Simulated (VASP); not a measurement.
A run of VASP 6.6.1 is set up as follows.

File INCAR:

```
SYSTEM = Si
ALGO = Normal
EDIFF = 1E-6
ENCUT = 520
GGA = PE
ISIF = 2
ISMEAR = 0
ISYM = 0
LASPH = .True.
LCHARG = .False.
LREAL = .False.
LWAVE = .False.
NBANDS = 21
NELM = 80
PREC = Accurate
SIGMA = 0.05
```

Contents of KPOINTS:

```
k-points
0
Gamma
  8 8 3
  0 0 0
```

POSCAR

```
Si
1.0
    2.7348811930     -2.7348811930      0.0000000000
    2.7348811930      0.0000000000     -2.7348811930
    7.7488300469      5.0139488539      3.6465082574
Si
6
Direct
    0.5763944444      0.3055777778      0.5416333333
    0.9652833333     -0.1388666667      0.2083000000
    0.1875055556     -0.2499777778      0.8749666667
    0.5347277778      0.1389111111      0.7916333333
    0.9236166667      0.6944666667      0.4583000000
    0.3125055556      0.2500222222      0.1249666667
```

Potentials or basis: VASP PAW PBE potentials, release 64 (Si).

The run is started by

```console
$ cat potpaw_PBE.64/Si/POTCAR > POTCAR
$ mpirun -np 1 vasp_std > vasp.out
```

Q: Predict the largest force.

A: 1.188 eV/Å.

Q: Estimate the pressure.

A: -1.1 GPa.

Q: Estimate the band gap on the k mesh.

A: Zero (bands 12 and 13 overlap by 0.36 eV).

Stress tensor (GPa, compression positive):
```
 1.96  2.21 -0.89
 2.21  1.93 -0.88
-0.89 -0.88 -7.09
```

Caveat: the cell differs from its parent crystal (the part above a cut slid along it); the stress differs along the axes, from -7 to 2 GPa; semilocal functionals underestimate gaps, and a narrow one can read as zero; forces of over 1 eV/Å act on the atoms, so gaps and moduli don't describe the material at rest.

Time and hardware: the PBE single point behind this (6 atoms in its input) took 2.6 min of wall time on one MPI rank of Intel Xeon 6975P-C (Granite Rapids). The host was shared with other jobs.
